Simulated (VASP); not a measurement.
# Ga (C2/c) in VASP: further runs

The runs below take Ga through single point, with RPBE.

Everything below comes from runs of VASP 6.6.1. Logs are shortened: lines on timing, memory, paths and dates and some standing lists are left out, and cuts for length are marked.

### 1 The cell of the first run

Symmetry: C2/c, No. 15, monoclinic system. The conventional cell has a = 2.726 Å, b = 6.680 Å, c = 3.963 Å, α = 90.00°, β = 99.27°, γ = 90.00°. Ga (site symmetry 2) has 14 Ga at 2.69 to 3.61 Å within 3.7 Å.

### 2 Single point, RPBE (17.81 Å³/atom)

The input, INCAR:

```
SYSTEM = Ga
PREC = Accurate
ENCUT = 520
EDIFF = 1E-6
ISMEAR = -1
SIGMA = 0.1
LREAL = .False.
LASPH = .True.
NELM = 60
ALGO = Normal
ISIF = 2
LWAVE = .False.
LCHARG = .False.
GGA = RP
NBANDS = 20
```

The input, KPOINTS:

```
Automatic mesh
0
Gamma
  15 15 9
  0 0 0
```

The input, POSCAR:

```
Ga
1.0
   -2.4552598667      2.2683351774      1.3567985631
    2.2683351774     -2.4552598667      1.3567985631
    2.8961525336      2.8961525336     -1.6991514741
Ga
2
Direct
    0.9891191819      0.0108808181      1.0000000000
    0.7608808181      0.2391191819      0.5000000000
```

Potentials or basis: VASP PAW PBE potentials, release 64 (Ga_d).

Started as:

```
$ cat potpaw_PBE.64/Ga_d/POTCAR > POTCAR
$ mpirun -np 1 vasp_std > vasp.out
```

OUTCAR:

```text
SYSTEM = Ga
   PREC = Accurate
   ENCUT = 520
   EDIFF = 1E-6
   ISMEAR = -1
   LREAL = .False.
   LASPH = .True.
   NELM = 60
   ISIF = 2
   GGA = RP

 ion  position               nearest neighbor table
   1  0.989  0.011  0.000-   2 2.69   2 2.69   2 2.69   2 2.69
   2  0.761  0.239  0.500-   1 2.69   1 2.69   1 2.69   1 2.69

  Warning from LATTYP: Got some problem with cell dimensions!
  Tried to take original basis but could not verify dimensions!
  LATTYP: Found a base centered monoclinic cell.
 ALAT       =     2.7264429285
 B/A-ratio  =     2.4501419431
 C/A-ratio  =     1.4537070778
 COS(beta)  =    -0.1610156000

  Lattice vectors:

 A1 = (   2.4552598667,  -2.2683351774,  -1.3567985631)
 A2 = (  -2.2683351774,   2.4552598667,  -1.3567985631)
 A3 = (   2.7092278443,   2.7092278443,   1.0144456521)

Analysis of symmetry for initial positions (statically):
=====================================================================
 Subroutine PRICEL returns:
 Original cell was already a primitive cell.

 Routine SETGRP: Setting up the symmetry group for a
 base centered monoclinic supercell.

 Subroutine GETGRP returns: Found  4 space group operations
 (whereof  2 operations were pure point group operations)
 out of a pool of  4 trial point group operations.

The static configuration has the point symmetry C_2 .
 The point group associated with its full space group is C_2h.

Analysis of symmetry for dynamics (positions and initial velocities):
=====================================================================
 Subroutine PRICEL returns:
 Original cell was already a primitive cell.

 Routine SETGRP: Setting up the symmetry group for a
 base centered monoclinic supercell.

 Subroutine GETGRP returns: Found  4 space group operations
 (whereof  2 operations were pure point group operations)
 out of a pool of  4 trial point group operations.

The dynamic configuration has the point symmetry C_2 .
 The point group associated with its full space group is C_2h.

 Subroutine INISYM returns: Found  4 space group operations
 (whereof  2 operations are pure point group operations),
 and found     1 'primitive' translations

----------------------------------------------------------------------------------------

                                     Primitive cell

  volume of cell :      35.6224

  direct lattice vectors                    reciprocal lattice vectors
    -2.455259867  2.268335177  1.356798563     0.006803661  0.218506821  0.384034933
     2.268335177 -2.455259867  1.356798563     0.218506821  0.006803661  0.384034933
     2.896152534  2.896152534 -1.699151474     0.179913882  0.179913882  0.024786543

  length of vectors
     3.607568133  3.607568133  4.434243422     0.441898575  0.441898575  0.255641121

  position of ions in fractional coordinates (direct lattice)
     0.989119182  0.010880818  0.000000000
     0.760880818  0.239119182  0.500000000

  ion indices of the primitive-cell ions
   primitive index   ion index
                 1           1
                 2           2

----------------------------------------------------------------------------------------

 KPOINTS: Automatic mesh

Automatic generation of k-mesh.
 Grid dimensions read from file:
 generate k-points for:   15   15    9

 Generating k-lattice:

  Cartesian coordinates                     Fractional coordinates (reciprocal lattice)
     0.000453577  0.014567121  0.025602329     0.066666667  0.000000000  0.000000000
     0.014567121  0.000453577  0.025602329     0.000000000  0.066666667  0.000000000
     0.019990431  0.019990431  0.002754060    -0.000000000 -0.000000000  0.111111111

  Length of vectors
     0.029459905  0.029459905  0.028404569

  Shift w.r.t. Gamma in fractional coordinates (k-lattice)
     0.000000000  0.000000000  0.000000000

 Subroutine IBZKPT returns following result:
 ===========================================

 Found    544 irreducible k-points:

 Following reciprocal coordinates:
            Coordinates               Weight
  0.000000  0.000000  0.000000      1.000000
  0.066667 -0.000000  0.000000      4.000000
  0.133333  0.000000  0.000000      4.000000
  0.200000 -0.000000  0.000000      4.000000
  0.266667  0.000000  0.000000      4.000000
  0.333333 -0.000000  0.000000      4.000000
[... 16 lines left out ...]
  0.133333  0.133333  0.000000      2.000000
  0.200000  0.133333  0.000000      4.000000
 [... further k-points ...]
   k-points           NKPTS =    544   k-points in BZ     NKDIM =    544   number of bands    NBANDS=     20
   number of dos      NEDOS =    301   number of ions     NIONS =      2
   total plane-waves  NPLWV =  28224
   dimension x,y,z NGX =    28 NGY =   28 NGZ =   36
   dimension x,y,z NGXF=    56 NGYF=   56 NGZF=   72
   ions per type =               2
   NGX,Y,Z   is equivalent  to a cutoff of  12.90, 12.90, 13.50 a.u.
   NGXF,Y,Z  is equivalent  to a cutoff of  25.81, 25.81, 26.99 a.u.
 SYSTEM =  Ga
   PREC   = accura    normal or accurate (medium, high low for compatibility)
   ISTART =      0    job   : 0-new  1-cont  2-samecut
   ICHARG =      2    charge: 1-file 2-atom 10-const
   ISPIN  =      1    spin polarized calculation?
   LNONCOLLINEAR =      F non collinear calculations
   LSORBIT =      F    spin-orbit coupling
   LASPH  =      T    aspherical Exc in radial PAW
   ENCUT  =  520.0 eV  38.22 Ry    6.18 a.u.   6.71  6.71  8.24*2*pi/ulx,y,z
   NELM   =     60;   NELMIN=  2; NELMDL= -5     # of ELM steps
   EDIFF  = 0.1E-05   stopping-criterion for ELM
   LREAL  =      F    real-space projection
   EDIFFG = 0.1E-04   stopping-criterion for IOM
   NSW    =      0    number of steps for IOM
   IBRION =     -1    ionic relax: 0-MD 1-quasi-New 2-CG
   NFREE  =      0    steps in history (QN), initial steepest desc. (CG)
   ISIF   =      2    stress and relaxation
   ISYM   =      2    0-nonsym 1-usesym 2-fastsym
   POTIM  = 0.5000    time-step for ionic-motion
   TEBEG  =    0.0;   TEEND  =   0.0 temperature during run
   PSTRESS=    0.0 pullay stress
   NELECT =      26.0000    total number of electrons
   NUPDOWN=      -1.0000    fix difference up-down
   EMIN   =  10.00;   EMAX   =-10.00  energy-range for DOS
   EFERMI =   0.00;   METHOD = LEGACY
   ISMEAR =    -1;   SIGMA  =   0.10  broadening in eV -4-tet -1-fermi 0-gaus
   EFERMI_NEDOS =   21; number of points for ismear=-14 and -15
   IALGO  =     38    algorithm
   IMIX   =      4    mixing-type and parameters
     AMIX     =   0.40;   BMIX     =  1.00
     AMIX_MAG =   1.60;   BMIX_MAG =  1.00
  volume/ion in A,a.u.               =      17.81       120.20
  Fermi-wavevector in a.u.,A,eV,Ry     =   1.473980  2.785418 29.560236  2.172616
  Thomas-Fermi vector in A             =   2.588807
   LORBIT       =      0    0 simple, 1 ext, 2 COOP (PROOUT), +10 PAW based schemes
   GGA     = RP    functional components
   LHFCALC =     F    Hartree Fock is set to
   AEXX    =    0.0000 exact exchange contribution
   IVDW    =     0    specifies the selected vdW correction
   LEPSILON=     F    determine dielectric tensor
   LRPA    =     F    only Hartree local field effects (RPA)
 non-spin polarized calculation
  energy-cutoff  :      520.00
  volume of cell :       35.62
 maximum number of plane-waves:       975
   NGX = 13   NGY = 13   NGZ = 17

 number of electron      26.0000000 magnetization

 Free energy of the ion-electron system (eV)
  ---------------------------------------------------
  ext. energy  EPLUGINS =         0.00000000
  ---------------------------------------------------
  free energy    TOTEN  =        -4.94179931 eV

  energy without entropy =       -4.91792254  energy(sigma->0) =       -4.92986093

 E-fermi :   6.1457     XC(G=0): -11.1323

 val. band max:        6.1380984775   @ k =  -0.0667  -0.2667   0.4444
 cond. band min:       6.1593326056   @ k =   0.2667   0.0667   0.4444
 fundamental gap:      0.0212341280
 Fermi energy:         6.1456637995

 k-point     1 :       0.0000    0.0000    0.0000
  band No.  band energies     occupation
      1      -9.0901      2.00000
      2      -9.0328      2.00000
      3      -9.0238      2.00000
      4      -9.0120      2.00000
      5      -8.7131      2.00000
      6      -8.7074      2.00000
[... 12 lines left out ...]
     19      18.2722      0.00000
     20      19.8281      0.00000

 k-point     2 :       0.0667   -0.0000    0.0000
  band No.  band energies     occupation
      1      -9.0901      2.00000
      2      -9.0224      2.00000
      3      -9.0076      2.00000
      4      -8.9900      2.00000
      5      -8.7363      2.00000
      6      -8.7248      2.00000
[... 12 lines left out ...]
     19      17.2651      0.00000
     20      20.3433      0.00000

 k-point     3 :       0.1333    0.0000    0.0000
  band No.  band energies     occupation
      1      -9.0803      2.00000
      2      -8.9981      2.00000
      3      -8.9695      2.00000
      4      -8.9295      2.00000
      5      -8.7772      2.00000
      6      -8.7578      2.00000
[... 12 lines left out ...]
     19      17.2603      0.00000
     20      18.5510      0.00000

 k-point     4 :       0.2000   -0.0000    0.0000
  band No.  band energies     occupation
      1      -9.0584      2.00000
      2      -8.9652      2.00000
      3      -8.9282      2.00000
      4      -8.8634      2.00000
      5      -8.8038      2.00000
      6      -8.7940      2.00000
[... 12 lines left out ...]
     19      16.3901      0.00000
     20      16.8900      0.00000

 k-point     5 :       0.2667    0.0000    0.0000
  band No.  band energies     occupation
      1      -9.0336      2.00000
      2      -8.9434      2.00000
      3      -8.9133      2.00000
      4      -8.8608      2.00000
      5      -8.8102      2.00000
      6      -8.7664      2.00000
[... 12 lines left out ...]
     19      15.4571      0.00000
     20      15.9733      0.00000
[... 353 lines left out ...]
      6      -8.7183      2.00000
[... 12 lines left out ...]
     19      17.8200      0.00000
     20      20.8642      0.00000

 k-point    22 :      -0.0667    0.0667    0.0000
  band No.  band energies     occupation
      1      -9.0862      2.00000
      2      -9.0399      2.00000
      3      -9.0247      2.00000
      4      -8.9997      2.00000
      5      -8.7177      2.00000
      6      -8.7106      2.00000
[... 12 lines left out ...]
     19      18.6847      0.00000
     20      20.1237      0.00000

 k-point    23 :       0.1333    0.1333    0.0000
  band No.  band energies     occupation
      1      -9.0402      2.00000
      2      -8.9340      2.00000
      3      -8.9215      2.00000
      4      -8.8687      2.00000
      5      -8.8093      2.00000
      6      -8.7707      2.00000
[... 12 lines left out ...]
     19      13.7558      0.00000
     20      16.7731      0.00000

 k-point    24 :       0.2000    0.1333    0.0000
  band No.  band energies     occupation
      1      -9.0223      2.00000
      2      -8.9575      2.00000
      3      -8.9035      2.00000
      4      -8.8908      2.00000
      5      -8.7855      2.00000
      6      -8.7771      2.00000
[... 12 lines left out ...]
     19      14.9889      0.00000
     20      16.1590      0.00000

 [... further k-points ...]
[... 5 lines left out ...]
  --------------------------------------------------------------------------------------
  -------------------------------------------------------------------------------------
  Total        1.7587021      1.7587021      1.7221030      0.0535393      0.0265165      0.0265165
  in kB       79.1005506     79.1005506     77.4544456      2.4080211      1.1926223      1.1926216
  external PRESSURE =      78.5518489 kB  Pullay stress =       0.0000000 kB

 VOLUME and BASIS-vectors are now :
 -----------------------------------------------------------------------------
  energy-cutoff  :      520.00
  volume of cell :       35.62
      direct lattice vectors                 reciprocal lattice vectors
    -2.455259867  2.268335177  1.356798563     0.006803661  0.218506821  0.384034933
     2.268335177 -2.455259867  1.356798563     0.218506821  0.006803661  0.384034933
     2.896152534  2.896152534 -1.699151474     0.179913882  0.179913882  0.024786543

 POSITION                                       TOTAL-FORCE (eV/Angst)
 -----------------------------------------------------------------------------------
     -2.40386      2.21694      1.35680        -0.006074      0.006074     -0.000000
      0.12232      2.58691      0.50722         0.006074     -0.006074      0.000000
 -----------------------------------------------------------------------------------
    total drift:                               -0.000000      0.000000      0.000000

  FREE ENERGIE OF THE ION-ELECTRON SYSTEM (eV)
  ---------------------------------------------------
  free  energy   TOTEN  =        -4.9417993121 eV

  energy  without entropy=       -4.9179225386  energy(sigma->0) =       -4.92986093
```

Wall time 2.5 min (1 thread of Intel Xeon 6975P-C (Granite Rapids), shared host); peak memory 0.41 GiB.

Results:

| Quantity | Value |
| --- | --- |
| Free energy | -4.9418 eV |
| Pressure | 7.9 GPa |
| Largest force | 0.009 eV/Å |
| Band gap on the k mesh | zero (bands 13 and 14 overlap by 8.55 eV) |

Forces on the atoms (eV/Å):
```
Ga  -0.006  0.006  0.000
Ga   0.006 -0.006  0.000
```

Stress tensor (GPa, compression positive):
```
7.91 0.24 0.12
0.24 7.91 0.12
0.12 0.12 7.75
```

Caveat: the cell stands under pressure; the PAW data sets were made with another functional, which shifts forces and pressure a little.

### 3 Single point, RPBE (18.62 Å³/atom)

This run uses another cell than the first one, of 18.62 Å³/atom.

The input, INCAR:

```
PREC = Accurate
ENCUT = 520
EDIFF = 1E-7
ISMEAR = -1
SIGMA = 0.1
LREAL = False
LASPH = True
NELM = 60
ALGO = Normal
ISIF = 2
LWAVE = False
LCHARG = False
GGA = RP
NBANDS = 20
```

The input, KPOINTS:

```
Automatic mesh
0
Gamma
  15 15 9
```

The input, POSCAR:

```
Ga
1.0
   -2.4919109399      2.3021959184      1.3770522739
    2.3021959184     -2.4919109399      1.3770522739
    2.9393850646      2.9393850646     -1.7245156833
Ga
2
Direct
    0.9891191819      0.0108808181      1.0000000000
    0.7608808181      0.2391191819      0.5000000000
```

Potentials or basis: VASP PAW PBE potentials, release 64 (Ga_d).

Started as:

```
$ cat potpaw_PBE.64/Ga_d/POTCAR > POTCAR
$ mpirun -np 1 vasp_std > vasp.out
```

Wall time 2.8 min (1 thread of Intel Xeon 6975P-C (Granite Rapids), shared host); peak memory 0.43 GiB.

The run converged. Its results:

```
Free energy            : -5.0040 eV
Pressure               : 4.6 GPa
Largest force          : 0.006 eV/Å
Band gap on the k mesh : zero (bands 13 and 14 overlap by 8.19 eV)
```

Forces on the atoms (eV/Å):
```
Ga  -0.005  0.005  0.000
Ga   0.005 -0.005  0.000
```

Stress tensor (GPa, compression positive):
```
4.74 0.25 0.07
0.25 4.74 0.07
0.07 0.07 4.44
```

Levels at points of the mesh, in eV from the Fermi level:
| k point | band 10 | band 11 | band 12 | band 13 | band 14 | band 15 | band 16 | band 17 |
| --- | --- | --- | --- | --- | --- | --- | --- | --- |
| (0.00, 0.00, 0.00) | -14.63 | -11.15 | -1.84 | -1.30 | 1.27 | 5.00 | 10.10 | 10.73 |

Caveat: the cell stands under pressure; the PAW data sets were made with another functional, which shifts forces and pressure a little.

The gap in the log of VASP goes by the Fermi energy; the results here count the filled bands.